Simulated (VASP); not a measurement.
A run of VASP 6.6.1 is set up as follows.

Contents of INCAR:

```
PREC = Accurate
ENCUT = 520
EDIFF = 1E-6
ISMEAR = 0
SIGMA = 0.05
LREAL = False
LASPH = True
NELM = 100
ALGO = Normal
ISIF = 2
LWAVE = False
LCHARG = True
GGA = PS
IVDW = 12
LELF = True
LVHAR = True
NBANDS = 16
```

The input KPOINTS:

```
Automatic mesh
0
Gamma
  8 8 8
```

The input POSCAR:

```
GaSb
1.0
   -1.4723753500      2.6950611500      2.9100965000
    1.5591746500     -2.6082618500      2.8765235000
    1.5526253500      2.6549388500     -2.8298465000
Ga Sb
1 1
Direct
    0.0000000000      0.0000000000      0.0000000000
    0.5000000000      0.5000000000      0.0000000000
```

Potentials or basis: VASP PAW PBE potentials, release 64 (Ga_d, Sb).

The run is started by

```sh
$ cat potpaw_PBE.64/Ga_d/POTCAR potpaw_PBE.64/Sb/POTCAR > POTCAR
$ mpirun -np 1 vasp_std > vasp.out
```

What does it give for the dispersion energy per atom?

-0.381 eV.

Estimate the band gap on the k mesh.

zero (band 9 reaches 8.34 eV, above the bottom of band 10 at 4.08 eV).

Estimate the pressure.

-5.8 GPa.

Stress tensor (GPa, compression positive):
```
-3.17 -0.51 -0.54
-0.51 -7.13 -0.74
-0.54 -0.74 -7.07
```

Caveat: the PAW data sets were made with another functional, which shifts forces and pressure a little; spin-orbit coupling is left out, which moves the levels of the heavy elements; pairwise dispersion overbinds metals, which lowers pressure and volume.

Run time: the PBEsol+D3(BJ) single point behind this (2 atoms in its input) took 52 s of wall time on one MPI rank of Intel Xeon 6975P-C (Granite Rapids). The host was shared with other jobs.
